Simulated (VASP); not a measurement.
# TiN in VASP: single point with PBE+D3(BJ)

Aim: the single point of TiN with PBE+D3(BJ).

Everything below comes from runs of VASP 6.6.1. Logs are shortened: lines on timing, memory, paths and dates and some standing lists are left out, and cuts for length are marked.

**1. The cell of the first run**

The cell holds a slab with vacuum, 16 atoms: a = 6.266 Å, b = 6.266 Å, c = 25.431 Å, α = 90.00°, β = 90.00°, γ = 120.00°.

**2. Single point, PBE+D3(BJ)**

INCAR

```
SYSTEM = TiN
  ALGO = Normal
  DIPOL = 0.5 0.5 0.684
  EDIFF = 1E-6
  ENCUT = 520
  GGA = PE
  GGA_COMPAT = .False.
  IDIPOL = 3
  ISIF = 2
  ISMEAR = 1
  IVDW = 12
  LASPH = .True.
  LCHARG = .False.
  LDIPOL = .True.
  LREAL = .False.
  LWAVE = .False.
  NBANDS = 82
  NELM = 120
  NELMDL = -8
  PREC = Accurate
  SIGMA = 0.1
```

KPOINTS

```
k-points
0
Gamma
  6 6 1
  0 0 0
```

POSCAR

```
TiN
1.0
    0.0000000292      6.2656420363      0.0000000000
   -5.4262051890     -3.1328209929      0.0000000000
    0.0000000000      0.0000000000     25.4309383968
Ti N
8 8
Direct
    0.0000000000      1.0000000000      0.6363825422
   -0.0251886757      0.5049498561      0.6158293475
    0.5301385318      1.0251886757      0.6158293475
    0.4950501439      0.4698614682      0.6158293475
    0.3581180386      0.1741572175      0.7199643246
    0.3333333333      0.6666666667      0.7142134090
    0.8258427825      0.1839608211      0.7199643246
    0.8160391789      0.6418819614      0.7199643246
    0.1698546950      0.3594035767      0.6500506670
    0.1895488817      0.8301453050      0.6500506670
    0.6666666667      0.3333333333      0.6655760633
    0.6405964233      0.8104511183      0.6500506670
    0.4923341981      0.4992780773      0.7478013197
    0.5007219227     -0.0069438791      0.7478013197
    0.0069438791      0.5076658019      0.7478013197
    0.0000000000      0.0000000000      0.7257332682
```

Potentials or basis: VASP PAW PBE potentials, release 64 (Ti_sv, N).

Run with:

```
$ cat potpaw_PBE.64/Ti_sv/POTCAR potpaw_PBE.64/N/POTCAR > POTCAR
$ mpirun -np 1 vasp_std > vasp.out
```

OUTCAR:

```text
SYSTEM = TiN
   EDIFF = 1E-6
   ENCUT = 520
   GGA = PE
   ISIF = 2
   ISMEAR = 1
   IVDW = 12
   LASPH = .True.
   LREAL = .False.
   NELM = 120
   NELMDL = -8
   PREC = Accurate
 IVDW          = 12

 ion  position               nearest neighbor table
   1  0.000  0.000  0.636-   9 1.98  12 1.98  10 1.98  16 2.27   8 2.88   5 2.88   7 2.88
   2  0.975  0.505  0.616-  10 1.99   9 2.05  11 2.10   3 2.90   4 2.90
   3  0.530  0.025  0.616-  12 1.99  10 2.05  11 2.10   2 2.90   4 2.90
   4  0.495  0.470  0.616-   9 1.99  12 2.05  11 2.10   3 2.90   2 2.90
   5  0.358  0.174  0.720-  14 1.90  13 1.91  16 1.95  11 2.17   1 2.88   8 2.90   7 2.90
   6  0.333  0.667  0.714-  14 1.97  15 1.97  13 1.97  10 2.33   9 2.33  12 2.33
   7  0.826  0.184  0.720-  15 1.90  14 1.91  16 1.95  11 2.17   1 2.88   8 2.90   5 2.90
   8  0.816  0.642  0.720-  13 1.90  15 1.91  16 1.95  11 2.17   1 2.88   5 2.90   7 2.90
   9  0.170  0.359  0.650-   1 1.98   4 1.99   2 2.05   6 2.33
  10  0.190  0.830  0.650-   1 1.98   2 1.99   3 2.05   6 2.33
  11  0.667  0.333  0.666-   3 2.10   2 2.10   4 2.10   7 2.17   5 2.17   8 2.17
  12  0.641  0.810  0.650-   1 1.98   3 1.99   4 2.05   6 2.33
  13  0.492  0.499  0.748-   8 1.90   5 1.91   6 1.97
  14  0.501  0.993  0.748-   5 1.90   7 1.91   6 1.97
  15  0.007  0.508  0.748-   7 1.90   8 1.91   6 1.97
  16  0.000  0.000  0.726-   8 1.95   5 1.95   7 1.95   1 2.27

  LATTYP: Found a hexagonal cell.
 ALAT       =     6.2656420363
 C/A-ratio  =     4.0587920998

  Lattice vectors:

 A1 = (   0.0000000292,   6.2656420363,   0.0000000000)
 A2 = (  -5.4262051890,  -3.1328209929,   0.0000000000)
 A3 = (   0.0000000000,   0.0000000000,  25.4309383968)

Analysis of symmetry for initial positions (statically):
=====================================================================
 Subroutine PRICEL returns:
 Original cell was already a primitive cell.

 Routine SETGRP: Setting up the symmetry group for a
 hexagonal supercell.

 Subroutine GETGRP returns: Found  3 space group operations
 (whereof  3 operations were pure point group operations)
 out of a pool of 24 trial point group operations.

The static configuration has the point symmetry C_3 .

Analysis of symmetry for dynamics (positions and initial velocities):
=====================================================================
 Subroutine PRICEL returns:
 Original cell was already a primitive cell.

 Routine SETGRP: Setting up the symmetry group for a
 hexagonal supercell.

 Subroutine GETGRP returns: Found  3 space group operations
 (whereof  3 operations were pure point group operations)
 out of a pool of 24 trial point group operations.

The dynamic configuration has the point symmetry C_3 .

 Subroutine INISYM returns: Found  3 space group operations
 (whereof  3 operations are pure point group operations),
 and found     1 'primitive' translations

----------------------------------------------------------------------------------------

                                     Primitive cell

  volume of cell :     864.6178

  direct lattice vectors                    reciprocal lattice vectors
     0.000000029  6.265642036  0.000000000    -0.092145428  0.159600564  0.000000000
    -5.426205189 -3.132820993  0.000000000    -0.184290857  0.000000001  0.000000000
     0.000000000  0.000000000 25.430938397     0.000000000  0.000000000  0.039322182

  length of vectors
     6.265642036  6.265642036 25.430938397     0.184290857  0.184290857  0.039322182

  position of ions in fractional coordinates (direct lattice)
     0.000000000  0.000000000  0.636382542
     0.974811324  0.504949856  0.615829347
     0.530138532  0.025188676  0.615829347
     0.495050144  0.469861468  0.615829347
     0.358118039  0.174157218  0.719964325
     0.333333333  0.666666667  0.714213409
[... 8 lines left out ...]
     0.006943879  0.507665802  0.747801320
     0.000000000  0.000000000  0.725733268

  ion indices of the primitive-cell ions
   primitive index   ion index
                 1           1
                 2           2
                 3           3
                 4           4
                 5           5
                 6           6
[... 8 lines left out ...]
                15          15
                16          16

----------------------------------------------------------------------------------------

 KPOINTS: k-points

Automatic generation of k-mesh.
 Grid dimensions read from file:
 generate k-points for:    6    6    1

 Generating k-lattice:

  Cartesian coordinates                     Fractional coordinates (reciprocal lattice)
    -0.015357571  0.026600094  0.000000000     0.166666667  0.000000000  0.000000000
    -0.030715143  0.000000000  0.000000000     0.000000000  0.166666667  0.000000000
     0.000000000  0.000000000  0.039322182     0.000000000  0.000000000  1.000000000

  Length of vectors
     0.030715143  0.030715143  0.039322182

  Shift w.r.t. Gamma in fractional coordinates (k-lattice)
     0.000000000  0.000000000  0.000000000

 Subroutine IBZKPT returns following result:
 ===========================================

 Found      8 irreducible k-points:

 Following reciprocal coordinates:
            Coordinates               Weight
  0.000000  0.000000  0.000000      1.000000
  0.166667  0.000000  0.000000      6.000000
  0.333333  0.000000  0.000000      6.000000
  0.500000  0.000000  0.000000      3.000000
  0.166667  0.166667  0.000000      6.000000
  0.333333  0.166667  0.000000      6.000000
 -0.333333  0.500000  0.000000      6.000000
  0.333333  0.333333  0.000000      2.000000
   k-points           NKPTS =      8   k-points in BZ     NKDIM =      8   number of bands    NBANDS=     82
   number of dos      NEDOS =    301   number of ions     NIONS =     16
   total plane-waves  NPLWV = 442368
   dimension x,y,z NGX =    48 NGY =   48 NGZ =  192
   dimension x,y,z NGXF=    96 NGYF=   96 NGZF=  384
   ions per type =               8   8
   NGX,Y,Z   is equivalent  to a cutoff of  12.74, 12.74, 12.55 a.u.
   NGXF,Y,Z  is equivalent  to a cutoff of  25.47, 25.47, 25.10 a.u.
 SYSTEM =  TiN
   PREC   = accura    normal or accurate (medium, high low for compatibility)
   ISTART =      0    job   : 0-new  1-cont  2-samecut
   ICHARG =      2    charge: 1-file 2-atom 10-const
   ISPIN  =      1    spin polarized calculation?
   LNONCOLLINEAR =      F non collinear calculations
   LSORBIT =      F    spin-orbit coupling
   LASPH  =      T    aspherical Exc in radial PAW
   ENCUT  =  520.0 eV  38.22 Ry    6.18 a.u.  11.65 11.65 47.28*2*pi/ulx,y,z
   NELM   =    120;   NELMIN=  2; NELMDL= -8     # of ELM steps
   EDIFF  = 0.1E-05   stopping-criterion for ELM
   LREAL  =      F    real-space projection
   EDIFFG = 0.1E-04   stopping-criterion for IOM
   NSW    =      0    number of steps for IOM
   IBRION =     -1    ionic relax: 0-MD 1-quasi-New 2-CG
   NFREE  =      0    steps in history (QN), initial steepest desc. (CG)
   ISIF   =      2    stress and relaxation
   ISYM   =      2    0-nonsym 1-usesym 2-fastsym
   POTIM  = 0.5000    time-step for ionic-motion
   TEBEG  =    0.0;   TEEND  =   0.0 temperature during run
   PSTRESS=    0.0 pullay stress
   NELECT =     136.0000    total number of electrons
   NUPDOWN=      -1.0000    fix difference up-down
   EMIN   =  10.00;   EMAX   =-10.00  energy-range for DOS
   EFERMI =   0.00;   METHOD = LEGACY
   ISMEAR =     1;   SIGMA  =   0.10  broadening in eV -4-tet -1-fermi 0-gaus
   EFERMI_NEDOS =   21; number of points for ismear=-14 and -15
   IALGO  =     38    algorithm
   IMIX   =      4    mixing-type and parameters
     AMIX     =   0.40;   BMIX     =  1.00
     AMIX_MAG =   1.60;   BMIX_MAG =  1.00
  volume/ion in A,a.u.               =      54.04       364.67
  Fermi-wavevector in a.u.,A,eV,Ry     =   0.883717  1.669982 10.625541  0.780955
  Thomas-Fermi vector in A             =   2.004520
   LORBIT       =      0    0 simple, 1 ext, 2 COOP (PROOUT), +10 PAW based schemes
   GGA     = PE    functional components
   LHFCALC =     F    Hartree Fock is set to
   AEXX    =    0.0000 exact exchange contribution
   IVDW    =    12    specifies the selected vdW correction
   LEPSILON=     F    determine dielectric tensor
   LRPA    =     F    only Hartree local field effects (RPA)
 non-spin polarized calculation
 Methfessel and Paxton  Order N= 1 SIGMA  =   0.10
  energy-cutoff  :      520.00
  volume of cell :      864.62
 maximum number of plane-waves:     23369
 NGX is ok and might be reduce to    48
   NGX = 23   NGY = 23   NGZ = 95

 dipolmoment           0.000000      0.000000     -0.512816 electrons x Angstroem

 number of electron     136.0000019 magnetization

 dipolmoment           0.000000      0.000000      0.184673 electrons x Angstroem

 Free energy of the ion-electron system (eV)
  ---------------------------------------------------
  ext. energy  EPLUGINS =         0.00000000
  ---------------------------------------------------
  free energy    TOTEN  =      -143.29924737 eV

  energy without entropy =     -143.30301939  energy(sigma->0) =     -143.30050471

 E-fermi :  -1.8241     XC(G=0):  -3.1816

 val. band max:       -1.8839671146   @ k =   0.3333   0.1667   0.0000
 cond. band min:      -1.7991384039   @ k =  -0.3333   0.5000   0.0000
 fundamental gap:      0.0848287106
 Fermi energy:        -1.8241168478

 k-point     1 :       0.0000    0.0000    0.0000
  band No.  band energies     occupation
      1     -59.7619      2.00000
      2     -59.5271      2.00000
      3     -59.4833      2.00000
      4     -59.4833      2.00000
      5     -59.3535      2.00000
      6     -59.3154      2.00000
[... 72 lines left out ...]
     79      -0.3645     -0.00000
     80      -0.3223     -0.00000

 k-point     2 :       0.1667    0.0000    0.0000
  band No.  band energies     occupation
      1     -59.7617      2.00000
      2     -59.5260      2.00000
      3     -59.4848      2.00000
      4     -59.4833      2.00000
      5     -59.3523      2.00000
      6     -59.3165      2.00000
[... 72 lines left out ...]
     79      -0.3831     -0.00000
     80      -0.3485     -0.00000

 k-point     3 :       0.3333    0.0000    0.0000
  band No.  band energies     occupation
      1     -59.7613      2.00000
      2     -59.5234      2.00000
      3     -59.4879      2.00000
      4     -59.4833      2.00000
      5     -59.3495      2.00000
      6     -59.3191      2.00000
[... 72 lines left out ...]
     79      -0.3996     -0.00000
     80      -0.3389     -0.00000

 k-point     4 :       0.5000    0.0000    0.0000
  band No.  band energies     occupation
      1     -59.7611      2.00000
      2     -59.5219      2.00000
      3     -59.4896      2.00000
      4     -59.4833      2.00000
      5     -59.3480      2.00000
      6     -59.3206      2.00000
[... 72 lines left out ...]
     79      -0.4369     -0.00000
     80      -0.3523     -0.00000

 k-point     5 :       0.1667    0.1667    0.0000
  band No.  band energies     occupation
      1     -59.7614      2.00000
      2     -59.5240      2.00000
      3     -59.4871      2.00000
      4     -59.4833      2.00000
      5     -59.3503      2.00000
      6     -59.3184      2.00000
[... 72 lines left out ...]
     79      -0.4635     -0.00000
     80      -0.3568     -0.00000

 k-point     6 :       0.3333    0.1667    0.0000
  band No.  band energies     occupation
      1     -59.7611      2.00000
      2     -59.5218      2.00000
      3     -59.4898      2.00000
      4     -59.4832      2.00000
      5     -59.3480      2.00000
      6     -59.3205      2.00000
[... 72 lines left out ...]
     79      -0.5218     -0.00000
     80      -0.3444     -0.00000

 k-point     7 :      -0.3333    0.5000    0.0000
  band No.  band energies     occupation
      1     -59.7611      2.00000
      2     -59.5218      2.00000
      3     -59.4898      2.00000
      4     -59.4832      2.00000
      5     -59.3480      2.00000
      6     -59.3205      2.00000
[... 72 lines left out ...]
     79      -0.5103     -0.00000
     80      -0.3469     -0.00000

 k-point     8 :       0.3333    0.3333    0.0000
  band No.  band energies     occupation
      1     -59.7610      2.00000
      2     -59.5210      2.00000
      3     -59.4909      2.00000
      4     -59.4831      2.00000
      5     -59.3471      2.00000
      6     -59.3213      2.00000
[... 72 lines left out ...]
     79      -0.5228     -0.00000
     80      -0.4092     -0.00000
 [bands above 80 left out]

------------------------ aborting loop because EDIFF is reached ----------------------------------------

 vacuum level on the upper side and lower side of the slab       (xc-potential included)         0.340        -0.604

 Edisp (eV)   -3.91474

 E8    (eV) :    -1.7313

  FORCE on cell =-STRESS in cart. coord.  units (eV):
  Direction    XX          YY          ZZ          XY          YZ          ZX
  --------------------------------------------------------------------------------------
  -------------------------------------------------------------------------------------
  Total      -7.43335    -7.43335    -5.86208     0.00000     0.00000    -0.00000
  in kB     -13.77434   -13.77434   -10.86272     0.00000     0.00000    -0.00000
  external pressure =      -12.80 kB  Pullay stress =        0.00 kB

 VOLUME and BASIS-vectors are now :
 -----------------------------------------------------------------------------
  energy-cutoff  :      520.00
  volume of cell :      864.62
      direct lattice vectors                 reciprocal lattice vectors
     0.000000029  6.265642036  0.000000000    -0.092145428  0.159600564  0.000000000
    -5.426205189 -3.132820993  0.000000000    -0.184290857  0.000000001  0.000000000
     0.000000000  0.000000000 25.430938397     0.000000000  0.000000000  0.039322182

 POSITION                                       TOTAL-FORCE (eV/Angst)
 -----------------------------------------------------------------------------------
      0.00000      0.00000     16.18381         0.000000      0.000000     -0.115875
     -2.73996      4.52590     15.66112         0.214066      0.737935      1.536721
     -0.13668      3.24275     15.66112         0.532038     -0.554354      1.536721
     -2.54956      1.62982     15.66112        -0.746103     -0.183581      1.536721
     -0.94501      1.69824     18.30937        -0.052054      0.054379     -0.209660
     -3.61747      0.00000     18.16312         0.000000      0.000000      0.170993
[... 8 lines left out ...]
     -2.75470     -1.54692     19.01729        -0.092169      0.124960      0.000873
      0.00000      0.00000     18.45608         0.000000      0.000000     -0.266077
 -----------------------------------------------------------------------------------
    total drift:                                0.000001      0.000003      0.000635

  FREE ENERGIE OF THE ION-ELECTRON SYSTEM (eV)
  ---------------------------------------------------
  free  energy   TOTEN  =      -147.2139887042 eV

  energy  without entropy=     -147.2177607321  energy(sigma->0) =     -147.21524605

 vacuum level on the upper side and lower side of the slab         3.255         2.285
```

It took 43 min on 1 thread of Oxide Virtual Turin-like, shared host; peak memory 1 GiB.

What came out:

- Free energy: -147.2140 eV
- Largest force: 1.718 eV/Å
- Band gap on the k mesh: zero (bands 68 and 69 overlap by 0.01 eV)
- Dispersion energy per atom: -0.245 eV

Forces in eV/Å, atoms in the order of the input:
```
Ti   0.000  0.000 -0.116
Ti   0.214  0.738  1.537
Ti   0.532 -0.554  1.537
Ti  -0.746 -0.184  1.537
Ti  -0.052  0.054 -0.210
Ti   0.000  0.000  0.171
Ti  -0.021 -0.072 -0.210
Ti   0.073  0.018 -0.210
N   -0.266  0.006 -0.934
N    0.138  0.227 -0.934
N    0.000  0.000 -0.970
N    0.128 -0.233 -0.934
N   -0.062 -0.142  0.001
N    0.154  0.017  0.001
N   -0.092  0.125  0.001
N    0.000  0.000 -0.266
```

Levels at points of the mesh, in eV from the Fermi level:
```tsv
k point	band 65	band 66	band 67	band 68	band 69	band 70	band 71	band 72
(0.00, 0.00, 0.00)	-0.76	-0.20	-0.20	-0.15	0.47	0.47	0.56	0.65
(0.50, 0.00, 0.00)	-0.71	-0.40	-0.36	0.03	0.08	0.21	0.32	0.44
```

The gap in the log of VASP goes by the Fermi energy; the results here count the filled bands.